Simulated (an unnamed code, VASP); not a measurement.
One calculation of GaN, two programs

```
Ga N
1.0
     3.18000    0.00000    0.00000
    -1.59000    2.75396    0.00000
     0.00000    0.00000    5.16600
Ga N
2 2
Cartesian
  0.0000 1.8360 0.0000
  1.5900 0.9180 2.5830
  0.0000 1.8360 1.9373
  1.5900 0.9180 4.5203
```

Alike in both runs: task relaxation of cell and atoms; functional r2SCAN; k mesh 16 × 16 × 8; occupations fermi-dirac, width 0.1 eV; no spin polarisation.

```csv
,VASP,unnamed code
version,VASP 6.6.1,unnamed code
potentials or method,"VASP PAW PBE potentials, release 64 (Ga_d, N)","PAW with the unnamed code's default frozen-core files, scalar-relativistic"
plane-wave cutoff (eV),600,500
valence electrons in the cell,36,36
```

|  | VASP | unnamed code | unnamed code less VASP |
| --- | --- | --- | --- |
| relaxed volume (Å³/atom) | 11.44 | 11.37 | -0.066 |
| relaxed length of the cell vector where the two differ most in proportion (Å) | 5.195 | 5.184 | -0.0111 |

VASP's potentials were made for PBE, not for r2SCAN.

Cost of the runs:

- unnamed code: 102 s of wall time on 1 thread of an Intel Xeon Platinum 8375C (Ice Lake), started by `dft run input.yaml --threads 1 --pin off --max-ram 3072MiB --backend cpu --events-out ev --progress --plain --runs-dir out`.

Each run was timed once on a host shared with other jobs, which can slow it. The unnamed code's time covers its whole relaxation, of 5 steps. The unnamed code was a development build.
